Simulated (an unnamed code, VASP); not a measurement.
## TiC in VASP and in the unnamed code

Contents of INCAR:

```
SYSTEM = TiC
PREC = Accurate
ENCUT = 520
EDIFF = 1E-6
ISMEAR = -1
SIGMA = 0.03
LREAL = .False.
LASPH = .True.
NELM = 80
ALGO = Normal
ISIF = 2
LWAVE = .False.
LCHARG = .False.
GGA = PS
NBANDS = 15
```

KPOINTS

```
Automatic mesh
0
Gamma
  14 14 14
  0 0 0
```

The input POSCAR:

```
TiC
1.0
    0.0216400000      2.1748200000      2.1748200000
    2.1748200000      0.0216400000      2.1748200000
    2.1748200000      2.1748200000      0.0216400000
Ti C
1 1
Direct
    0.0000000000      0.0000000000      0.0000000000
    0.5000000000      0.5000000000      0.5000000000
```

Input for the unnamed code:

```yaml
crystal:
  lattice:
    - [0.02164, 2.17482, 2.17482]
    - [2.17482, 0.02164, 2.17482]
    - [2.17482, 2.17482, 0.02164]
  atoms:
    - { symbol: Ti, position: [0.0, 0.0, 0.0] }
    - { symbol: C, position: [0.5, 0.5, 0.5] }
kpoints:
  mp_grid: { grid: [14, 14, 14] }
  band_path:
    path:
      - [0.0, 0.0, 0.0]
      - [0.5, 0.5, 0.5]
      - [0.247543133, 0.5, 0.752456867]
      - [-0.247543133, 0.247543133, 0.5]
      - [0.0, 0.0, 0.5]
      - [0.0, 0.0, 0.0]
      - [-0.3737715665, 0.0, 0.3737715665]
      - [0.0, 0.3737715665, 0.6262284335]
      - [0.0, 0.5, 0.5]
    npoints: 5
scf:
  occupations: { method: fermi_dirac, width: 0.03 }
hamiltonian:
  xc: pbesol
  pseudopotentials: { kind: all_electron, lapw: { basis_error: 0.00025 } }
output:
  forces: true
  stress: true
  eigenvalues: true
```

Change from the starting cell: equal xy, yz and zx shear strains of +1 %.

Alike in both runs: task single point; functional PBEsol; k mesh 14 × 14 × 14; occupations fermi-dirac, width 0.03 eV; no spin polarisation.

|  | VASP | unnamed code |
| --- | --- | --- |
| version | VASP 6.6.1 | unnamed code |
| potentials or method | VASP PAW PBE potentials, release 64 (Ti_sv, C), cutoff 520 eV | all-electron LAPW, scalar-relativistic |

The unnamed code gave:

```
pressure (GPa)                                                : -6.2
traceless stress, the component that is largest in VASP (GPa) : -1.71
```

Task: Estimate VASP's values.

Result: Pressure (GPa): -5.9; traceless stress, the component that is largest in VASP (GPa): -1.70.

VASP's potentials were made for PBE, not for PBEsol. The unnamed code ran all-electron here, and VASP with PAW potentials.

Cost of the runs:

|  | VASP | unnamed code |
| --- | --- | --- |
| wall time | not given | 53 s |
| run on | 1 core | 1 thread |
| processor | Intel Xeon Platinum 8259CL (Skylake/Cascade Lake) | Arm Neoverse V2 |
| launch command | `mpirun -np 1 vasp_std > vasp.out` | `dft run input.yaml --threads 1 --pin off --max-ram 3072MiB --backend cpu --events-out ev --progress --plain --runs-dir out` |

Each time is that of a single run on a shared host, so it is rough. A time includes anything else that the run computed. The unnamed code was a development build.
